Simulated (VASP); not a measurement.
# BeAl4Tl2 (P-4m2) in VASP: single point with PBE

Aim: the single point of BeAl4Tl2 with PBE.

All numbers are computed with VASP 6.6.1; they aren't measurements. Logs are shortened: lines on timing, memory, paths and dates and some standing lists are left out, and cuts for length are marked.

## 1. The cell of the first run

The structure is tetragonal, space group P-4m2 (No. 115). Conventional cell: a = 4.059 Å, b = 4.059 Å, c = 8.485 Å, α = 90.00°, β = 90.00°, γ = 90.00°. Be (site symmetry -4m2) has 4 Tl at 2.52 Å and 4 Al at 2.86 Å within 3.3 Å. Al (site symmetry 2mm) has 2 Be at 2.86 Å and 5 Tl at 2.92 to 3.51 Å and 4 Al at 3.01 Å within 3.8 Å. Within 3.8 Å of Al (site symmetry -4m2) lie 8 Al at 2.87 to 3.01 Å and 4 Tl at 3.42 Å. Al (site symmetry -4m2) has 8 Al at 2.87 to 3.01 Å and 4 Tl at 3.42 Å within 3.8 Å. Tl (site symmetry 2mm) has 2 Be at 2.52 Å and 9 Al at 2.92 to 3.51 Å within 3.6 Å.

The cell was generated, and may not be a known phase.

## 2. Single point, PBE

INCAR reads:

```
SYSTEM = BeAl4Tl2
ALGO = Normal
EDIFF = 1E-6
ENCUT = 600
GGA = PE
GGA_COMPAT = .False.
ISIF = 2
ISMEAR = 0
LASPH = .True.
LCHARG = .False.
LREAL = .False.
LWAVE = .False.
NBANDS = 29
NELM = 120
PREC = Accurate
SIGMA = 0.2
```

KPOINTS reads:

```
k-points
0
Gamma
  4 4 2
  0 0 0
```

POSCAR reads:

```
BeAl4Tl2
1.0
    4.0586493314      0.0000000000      0.0000000000
    0.0000000000      4.0586493314      0.0000000000
    0.0000000000      0.0000000000      8.4851494818
Be Al Tl
1 4 2
Direct
    0.5000000000      0.5000000000      0.0000000000
    0.5000000000      0.0000000000      0.2380078879
    0.0000000000      0.5000000000      0.7619921121
    0.5000000000      0.5000000000      0.5000000000
    0.0000000000      0.0000000000      0.5000000000
    0.5000000000      0.0000000000      0.8246644001
    0.0000000000      0.5000000000      0.1753355999
```

Potentials or basis: VASP PAW PBE potentials, release 64 (Be, Al, Tl_d).

On the command line:

```console
> cat potpaw_PBE.64/Be/POTCAR potpaw_PBE.64/Al/POTCAR potpaw_PBE.64/Tl_d/POTCAR > POTCAR
> mpirun -np 1 vasp_std > vasp.out
```

OUTCAR:

```text
SYSTEM = BeAl4Tl2
   EDIFF = 1E-6
   ENCUT = 600
   GGA = PE
   ISIF = 2
   ISMEAR = 0
   LASPH = .True.
   LREAL = .False.
   NELM = 120
   PREC = Accurate

 ion  position               nearest neighbor table
   1  0.500  0.500  0.000-   6 2.52   7 2.52   6 2.52   7 2.52   2 2.86   2 2.86   3 2.86   3 2.86

   2  0.500  0.000  0.238-   1 2.86   1 2.86   7 2.92   7 2.92   7 2.92   7 2.92   4 3.01   5 3.01
                             5 3.01   4 3.01   6 3.51
   3  0.000  0.500  0.762-   1 2.86   1 2.86   6 2.92   6 2.92   6 2.92   6 2.92   4 3.01   4 3.01
                             5 3.01   5 3.01   7 3.51
   4  0.500  0.500  0.500-   5 2.87   5 2.87   5 2.87   5 2.87   3 3.01   3 3.01   2 3.01   2 3.01
                             6 3.42   7 3.42   7 3.42   6 3.42
   5  0.000  0.000  0.500-   4 2.87   4 2.87   4 2.87   4 2.87   3 3.01   2 3.01   2 3.01   3 3.01
                             6 3.42   7 3.42   6 3.42   7 3.42
   6  0.500  0.000  0.825-   1 2.52   1 2.52   3 2.92   3 2.92   3 2.92   3 2.92   4 3.42   4 3.42
                             5 3.42   5 3.42   2 3.51   7 4.13   7 4.13   7 4.13   7 4.13
   7  0.000  0.500  0.175-   1 2.52   1 2.52   2 2.92   2 2.92   2 2.92   2 2.92   5 3.42   4 3.42
                             4 3.42   5 3.42   3 3.51   6 4.13   6 4.13   6 4.13   6 4.13

  LATTYP: Found a simple tetragonal cell.
 ALAT       =     4.0586493314
 C/A-ratio  =     2.0906338018

  Lattice vectors:

 A1 = (   4.0586493314,   0.0000000000,   0.0000000000)
 A2 = (   0.0000000000,   4.0586493314,   0.0000000000)
 A3 = (   0.0000000000,   0.0000000000,   8.4851494818)

Analysis of symmetry for initial positions (statically):
=====================================================================
 Subroutine PRICEL returns:
 Original cell was already a primitive cell.

 Routine SETGRP: Setting up the symmetry group for a
 simple tetragonal supercell.

 Subroutine GETGRP returns: Found  8 space group operations
 (whereof  8 operations were pure point group operations)
 out of a pool of 16 trial point group operations.

The static configuration has the point symmetry D_2d.

Analysis of symmetry for dynamics (positions and initial velocities):
=====================================================================
 Subroutine PRICEL returns:
 Original cell was already a primitive cell.

 Routine SETGRP: Setting up the symmetry group for a
 simple tetragonal supercell.

 Subroutine GETGRP returns: Found  8 space group operations
 (whereof  8 operations were pure point group operations)
 out of a pool of 16 trial point group operations.

The dynamic configuration has the point symmetry D_2d.

 Subroutine INISYM returns: Found  8 space group operations
 (whereof  8 operations are pure point group operations),
 and found     1 'primitive' translations

----------------------------------------------------------------------------------------

                                     Primitive cell

  volume of cell :     139.7728

  direct lattice vectors                    reciprocal lattice vectors
     4.058649331  0.000000000  0.000000000     0.246387386  0.000000000  0.000000000
     0.000000000  4.058649331  0.000000000     0.000000000  0.246387386  0.000000000
     0.000000000  0.000000000  8.485149482     0.000000000  0.000000000  0.117852962

  length of vectors
     4.058649331  4.058649331  8.485149482     0.246387386  0.246387386  0.117852962

  position of ions in fractional coordinates (direct lattice)
     0.500000000  0.500000000  0.000000000
     0.500000000  0.000000000  0.238007888
     0.000000000  0.500000000  0.761992112
     0.500000000  0.500000000  0.500000000
     0.000000000  0.000000000  0.500000000
     0.500000000  0.000000000  0.824664400
     0.000000000  0.500000000  0.175335600

  ion indices of the primitive-cell ions
   primitive index   ion index
                 1           1
                 2           2
                 3           3
                 4           4
                 5           5
                 6           6
                 7           7

----------------------------------------------------------------------------------------

 KPOINTS: k-points

Automatic generation of k-mesh.
 Grid dimensions read from file:
 generate k-points for:    4    4    2

 Generating k-lattice:

  Cartesian coordinates                     Fractional coordinates (reciprocal lattice)
     0.061596847  0.000000000  0.000000000     0.250000000  0.000000000  0.000000000
     0.000000000  0.061596847  0.000000000     0.000000000  0.250000000  0.000000000
     0.000000000  0.000000000  0.058926481     0.000000000  0.000000000  0.500000000

  Length of vectors
     0.061596847  0.061596847  0.058926481

  Shift w.r.t. Gamma in fractional coordinates (k-lattice)
     0.000000000  0.000000000  0.000000000

 Subroutine IBZKPT returns following result:
 ===========================================

 Found     12 irreducible k-points:

 Following reciprocal coordinates:
            Coordinates               Weight
  0.000000  0.000000  0.000000      1.000000
  0.250000  0.000000  0.000000      4.000000
  0.500000  0.000000  0.000000      2.000000
  0.250000  0.250000  0.000000      4.000000
  0.500000  0.250000  0.000000      4.000000
  0.500000  0.500000  0.000000      1.000000
  0.000000  0.000000  0.500000      1.000000
  0.250000  0.000000  0.500000      4.000000
  0.500000  0.000000  0.500000      2.000000
  0.250000  0.250000  0.500000      4.000000
  0.500000  0.250000  0.500000      4.000000
  0.500000  0.500000  0.500000      1.000000
   k-points           NKPTS =     12   k-points in BZ     NKDIM =     12   number of bands    NBANDS=     29
   number of dos      NEDOS =    301   number of ions     NIONS =      7
   total plane-waves  NPLWV =  71680
   dimension x,y,z NGX =    32 NGY =   32 NGZ =   70
   dimension x,y,z NGXF=    64 NGYF=   64 NGZF=  140
   ions per type =               1   4   2
   NGX,Y,Z   is equivalent  to a cutoff of  13.11, 13.11, 13.71 a.u.
   NGXF,Y,Z  is equivalent  to a cutoff of  26.21, 26.21, 27.43 a.u.
 SYSTEM =  BeAl4Tl2
   PREC   = accura    normal or accurate (medium, high low for compatibility)
   ISTART =      0    job   : 0-new  1-cont  2-samecut
   ICHARG =      2    charge: 1-file 2-atom 10-const
   ISPIN  =      1    spin polarized calculation?
   LNONCOLLINEAR =      F non collinear calculations
   LSORBIT =      F    spin-orbit coupling
   LASPH  =      T    aspherical Exc in radial PAW
   ENCUT  =  600.0 eV  44.10 Ry    6.64 a.u.   8.11  8.11 16.95*2*pi/ulx,y,z
   NELM   =    120;   NELMIN=  2; NELMDL= -5     # of ELM steps
   EDIFF  = 0.1E-05   stopping-criterion for ELM
   LREAL  =      F    real-space projection
   EDIFFG = 0.1E-04   stopping-criterion for IOM
   NSW    =      0    number of steps for IOM
   IBRION =     -1    ionic relax: 0-MD 1-quasi-New 2-CG
   NFREE  =      0    steps in history (QN), initial steepest desc. (CG)
   ISIF   =      2    stress and relaxation
   ISYM   =      2    0-nonsym 1-usesym 2-fastsym
   POTIM  = 0.5000    time-step for ionic-motion
   TEBEG  =    0.0;   TEEND  =   0.0 temperature during run
   PSTRESS=    0.0 pullay stress
   NELECT =      40.0000    total number of electrons
   NUPDOWN=      -1.0000    fix difference up-down
   EMIN   =  10.00;   EMAX   =-10.00  energy-range for DOS
   EFERMI =   0.00;   METHOD = LEGACY
   ISMEAR =     0;   SIGMA  =   0.20  broadening in eV -4-tet -1-fermi 0-gaus
   EFERMI_NEDOS =   21; number of points for ismear=-14 and -15
   IALGO  =     38    algorithm
   IMIX   =      4    mixing-type and parameters
     AMIX     =   0.40;   BMIX     =  1.00
     AMIX_MAG =   1.60;   BMIX_MAG =  1.00
  volume/ion in A,a.u.               =      19.97       134.75
  Fermi-wavevector in a.u.,A,eV,Ry     =   1.078832  2.038698 15.835540  1.163879
  Thomas-Fermi vector in A             =   2.214781
   LORBIT       =      0    0 simple, 1 ext, 2 COOP (PROOUT), +10 PAW based schemes
   GGA     = PE    functional components
   LHFCALC =     F    Hartree Fock is set to
   AEXX    =    0.0000 exact exchange contribution
   IVDW    =     0    specifies the selected vdW correction
   LEPSILON=     F    determine dielectric tensor
   LRPA    =     F    only Hartree local field effects (RPA)
 non-spin polarized calculation
 Gauss-broadening in eV      SIGMA  =   0.20
  energy-cutoff  :      600.00
  volume of cell :      139.77
 maximum number of plane-waves:      4720
   NGX = 17   NGY = 17   NGZ = 33

 number of electron      40.0000005 magnetization

 Free energy of the ion-electron system (eV)
  ---------------------------------------------------
  ext. energy  EPLUGINS =         0.00000000
  ---------------------------------------------------
  free energy    TOTEN  =       -20.40658111 eV

  energy without entropy =      -20.36410519  energy(sigma->0) =      -20.38534315

 E-fermi :   6.7577     XC(G=0):  -9.9976

 val. band max:        6.7442452959   @ k =   0.2500   0.2500   0.0000
 cond. band min:       6.8968259587   @ k =   0.2500   0.2500   0.5000
 fundamental gap:      0.1525806628
 Fermi energy:         6.7576570461

 k-point     1 :       0.0000    0.0000    0.0000
  band No.  band energies     occupation
      1      -5.1013      2.00000
      2      -5.0985      2.00000
      3      -4.9623      2.00000
      4      -4.9559      2.00000
      5      -4.9559      2.00000
      6      -4.8973      2.00000
[... 21 lines left out ...]
     28      12.4250      0.00000
     29      12.4626      0.00000

 k-point     2 :       0.2500    0.0000    0.0000
  band No.  band energies     occupation
      1      -5.0818      2.00000
      2      -5.0047      2.00000
      3      -4.9734      2.00000
      4      -4.9618      2.00000
      5      -4.9249      2.00000
      6      -4.9169      2.00000
[... 312 lines left out ...]
 k-point    12 :       0.5000    0.5000    0.5000
  band No.  band energies     occupation
      1      -5.1426      2.00000
      2      -5.1426      2.00000
      3      -5.1011      2.00000
      4      -4.9297      2.00000
      5      -4.8910      2.00000
      6      -4.7923      2.00000
[... 21 lines left out ...]
     28      13.0730      0.00000
     29      13.1301      0.00000

------------------------ aborting loop because EDIFF is reached ----------------------------------------

  FORCE on cell =-STRESS in cart. coord.  units (eV):
  Direction    XX          YY          ZZ          XY          YZ          ZX
  --------------------------------------------------------------------------------------
  -------------------------------------------------------------------------------------
  Total        0.4269135      0.4269135      0.3747463      0.0000000      0.0000000      0.0000000
  in kB        4.8935934      4.8935934      4.2956153      0.0000000      0.0000000      0.0000000
  external PRESSURE =       4.6942674 kB  Pullay stress =       0.0000000 kB

 VOLUME and BASIS-vectors are now :
 -----------------------------------------------------------------------------
  energy-cutoff  :      600.00
  volume of cell :      139.77
      direct lattice vectors                 reciprocal lattice vectors
     4.058649331  0.000000000  0.000000000     0.246387386  0.000000000  0.000000000
     0.000000000  4.058649331  0.000000000     0.000000000  0.246387386  0.000000000
     0.000000000  0.000000000  8.485149482     0.000000000  0.000000000  0.117852962

 POSITION                                       TOTAL-FORCE (eV/Angst)
 -----------------------------------------------------------------------------------
      2.02932      2.02932      0.00000         0.000000      0.000000      0.000000
      2.02932      0.00000      2.01953         0.000000      0.000000      0.062057
      0.00000      2.02932      6.46562         0.000000      0.000000     -0.062057
      2.02932      2.02932      4.24257         0.000000     -0.000000      0.000000
      0.00000      0.00000      4.24257         0.000000      0.000000      0.000000
      2.02932      0.00000      6.99740         0.000000      0.000000      0.001011
      0.00000      2.02932      1.48775         0.000000      0.000000     -0.001011
 -----------------------------------------------------------------------------------
    total drift:                                0.000000      0.000000      0.000000

  FREE ENERGIE OF THE ION-ELECTRON SYSTEM (eV)
  ---------------------------------------------------
  free  energy   TOTEN  =       -20.4065811116 eV

  energy  without entropy=      -20.3641051923  energy(sigma->0) =      -20.38534315
```

Run time: 60 s. Hardware: 1 thread of AMD EPYC (Zen 3), shared host; peak memory 0.24 GiB.

Results:

| Item | Value |
| --- | --- |
| Free energy | -20.4066 eV |
| Pressure | 0.5 GPa |
| Largest force | 0.062 eV/Å |
| Band gap on the k mesh | zero (bands 20 and 21 overlap by 3.84 eV) |

Forces in eV/Å, atoms in the order of the input:
```
Be   0.000  0.000  0.000
Al   0.000  0.000  0.062
Al   0.000  0.000 -0.062
Al   0.000  0.000  0.000
Al   0.000  0.000  0.000
Tl   0.000  0.000  0.001
Tl   0.000  0.000 -0.001
```

Levels at points of the mesh, in eV from the Fermi level:
```csv
k point,band 17,band 18,band 19,band 20,band 21,band 22,band 23,band 24
"(0.00, 0.00, 0.00)",-1.15,-0.09,0.25,0.43,0.43,0.59,0.59,0.99
"(0.50, 0.00, 0.00)",-0.37,0.31,0.36,1.02,1.03,1.20,1.84,2.33
"(0.50, 0.50, 0.00)",-3.89,-3.07,-2.92,-2.74,-2.74,-1.58,1.63,2.59
"(0.00, 0.00, 0.50)",-1.05,-1.05,-0.34,-0.20,0.24,2.23,2.37,2.38
"(0.50, 0.00, 0.50)",-2.41,-2.22,0.63,1.10,1.14,2.08,2.29,2.61
"(0.50, 0.50, 0.50)",-4.73,-3.55,-1.95,-1.06,-1.06,-0.62,-0.62,-0.50
```

Caveat: the k points lie up to 0.39 Å⁻¹ apart, too coarse for converged energies and pressures of a metal; spin-orbit coupling is left out, which moves the levels of the heavy elements.

The gap in the log of VASP goes by the Fermi energy; the results here count the filled bands.